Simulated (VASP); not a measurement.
Runs of VASP 6.6.1 on CeB. The structure is that of space group Fm-3m (No. 225), or close to it. The cells are those of the table. 

```csv
cell,k mesh,cutoff (eV),k mesh for the DOS,occupations for the DOS,gap on the mesh (eV),pressure (GPa),moment (μB)
"a = 3.981 Å, angles 60.0°, 2 atoms",4 × 4 × 4,500,-,-,none,(a),0.39
"a = 3.882 Å, angles 60.0°, 2 atoms",10 × 10 × 10,500,-,-,none,-5.7,0.49
"a = 3.981 Å, angles 60.0°, 2 atoms",10 × 10 × 10,420,15 × 15 × 15,tetrahedron,-,-,0.01
"a = 3.797 Å, angles 60.0°, 2 atoms",5 × 5 × 5,500,-,-,none,-1.2,(b)
```

Alike in all rows: task single point; level PBE+U; potentials or basis VASP PAW PBE potentials, release 64 (Ce, B); spin collinear, ferromagnetic start; Ce f U = 5.0 eV; smearing gaussian 0.05 eV.

Fill in the values left out.

(a) -6.9; (b) 0.15.

Caveats: some runs use coarse meshes; the magnetic or orbital state may not be the lowest; spin-orbit coupling is left out, which moves the levels of the heavy elements; the moments typed at the start vanished in this run (at least some runs); the cell stands under tension (at least some runs).

A k mesh can miss the band edges, and the runs leave out spin-orbit coupling on Ce.

A gap of «none» marks levels without a gap at the run's occupations.

Cost: 4 timed runs behind this (inputs of 2 atoms) took 59 s to 6.3 min of wall time each, on one MPI rank of various AMD EPYC and Intel Xeon processors. Launch command: `mpirun -np 1 vasp_std > vasp.out`. The hosts were shared with other jobs, which can slow a run.
